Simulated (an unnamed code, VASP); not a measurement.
One calculation of MoSeS, two programs

The input INCAR:

```
SYSTEM = MoSeS
ALGO     = Normal         ! electronic algorithm
DIPOL    = 0.5 0.5 0.628
EDIFF    = 1E-6           ! SCF threshold, eV
ENCUT    = 400            ! plane-wave cutoff, eV
GGA_COMPAT= .False.      
IDIPOL   = 3            
ISIF     = 2              ! what is computed and relaxed
ISMEAR   = 0              ! smearing method
LASPH    = .True.         ! aspherical terms in the spheres
LCHARG   = .False.        ! write CHGCAR
LDIPOL   = .True.       
LREAL    = .False.        ! projectors in reciprocal space
LWAVE    = .False.        ! write WAVECAR
NBANDS   = 20             ! bands
NELM     = 120            ! most SCF steps
NELMDL   = -8           
PREC     = Accurate       ! precision mode
SIGMA    = 0.04           ! smearing width, eV
```

File KPOINTS:

```
k-points
0
Gamma
  12 12 1
  0 0 0
```

The input POSCAR:

```
MoSeS
1.0
    3.2142827737      0.0000000000      0.0000000000
   -1.6071413868      2.7836505370      0.0000000000
    0.0000000000      0.0000000000     24.5600000000
S Mo Se
1 1 1
Direct
    0.3333333333      0.6666666667      0.5640554358
    0.6666666667      0.3333333333      0.6255647120
    0.3333333333      0.6666666667      0.6938603316
```

Input for the unnamed code:

```yaml
crystal:
  lattice:
    - [3.2142827737, 0.0, 0.0]
    - [-1.6071413868, 2.783650537, 0.0]
    - [0.0, 0.0, 24.56]
  atoms:
    - { symbol: S, position: [0.3333333333, 0.6666666667, 0.5640554358] }
    - { symbol: Mo, position: [0.6666666667, 0.3333333333, 0.625564712] }
    - { symbol: Se, position: [0.3333333333, 0.6666666667, 0.6938603316] }
basis:
  ecutwfc: 420
kpoints:
  mp_grid: { grid: [12, 12, 1] }
hamiltonian:
  xc: lda
  pseudopotentials: { kind: paw, paw: { folder: soft_1 } }
scf:
  occupations: { method: gaussian, width: 0.04 }
  n_extra_bands: 7
  max_iter: 160
output:
  forces: true
  eigenvalues: true
efield:
  axis: 3
  dipole_correction: true
```

Alike in both runs: task single point; functional LDA; k mesh 12 × 12 × 1; occupations gaussian, width 0.04 eV; no spin polarisation.

|  | VASP | unnamed code |
| --- | --- | --- |
| version | VASP 6.6.1 | unnamed code |
| potentials or method | VASP PAW LDA potentials, release 64 (S, Mo_sv, Se), cutoff 400 eV | scalar-relativistic, plane waves, PAW |
| valence electrons in the cell | 26 | 36 |

```tsv
	VASP	unnamed code	unnamed code less VASP
gap on the k mesh at the Fermi level (eV)	1.63	1.62	-0.008
least direct gap on the mesh (eV)	1.64	1.64	-0.004
rms of the force components (eV/Å)	0.049	0.027	-0.0221
```

LDA's correlation is that of Perdew and Zunger in VASP and of Perdew and Wang (1992) in the unnamed code. Atom by atom the forces differ by 0.034 eV/Å (rms over components). VASP's potentials hold 26 valence electrons a cell and the unnamed code's 36, so a difference there can come from the potentials and not from the codes.

Time and hardware:

|  | unnamed code | VASP |
| --- | --- | --- |
| wall time | 5.5 s | not given |
| run on | 2 threads | 1 core |
| processor | Arm Neoverse V2 | Intel Xeon 8259CL |
| launch command | `dft run input.yaml --threads 2 --pin off --max-ram 5120MiB --backend cpu --events-out ev --progress --plain --runs-dir out` | `mpirun -np 1 vasp_std > vasp.out` |

Each run was timed once on a shared host, so it is rough. A time includes anything else that the run computed. The unnamed code was a development build. These times show the scale of the cost.
